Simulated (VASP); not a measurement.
Runs of VASP 6.6.1 on V. The structure is that of space group Fm-3m (No. 225), or close to it. The cells are those of the table. 

```csv
task,cell,cutoff (eV),gap on the mesh (eV),pressure (GPa),moment (μB)
single point,"a = 2.721 Å, angles 60.0°, 1 atom",520,none,-3.9,0.00
single point,"a = 2.699 Å, angles 60.0°, 1 atom",520,none,0.2,0.00
electric field gradients,"a = 2.653 Å, angles 60.0°, 1 atom",520,none,(a),0.00
relaxation of cell and atoms,"relaxed from a = 2.532 Å, angles 60.0°, 1 atom",600,none,0.0,0.00
```

Alike in all rows: level PBE; potentials or basis VASP PAW PBE potentials, release 64 (V_sv); spin collinear, ferromagnetic start; k mesh 19 × 19 × 19; smearing fermi-dirac 0.05 eV.

Task: Fill in the values left out.

Result: (a) 10.3.

A gap of «none» marks levels without a gap at the run's occupations.

Time and hardware: 4 timed runs behind this needed 31 s to 2 min of wall time each, on one MPI rank of Intel Xeon 6975P-C (Granite Rapids). The hosts were shared with other jobs.
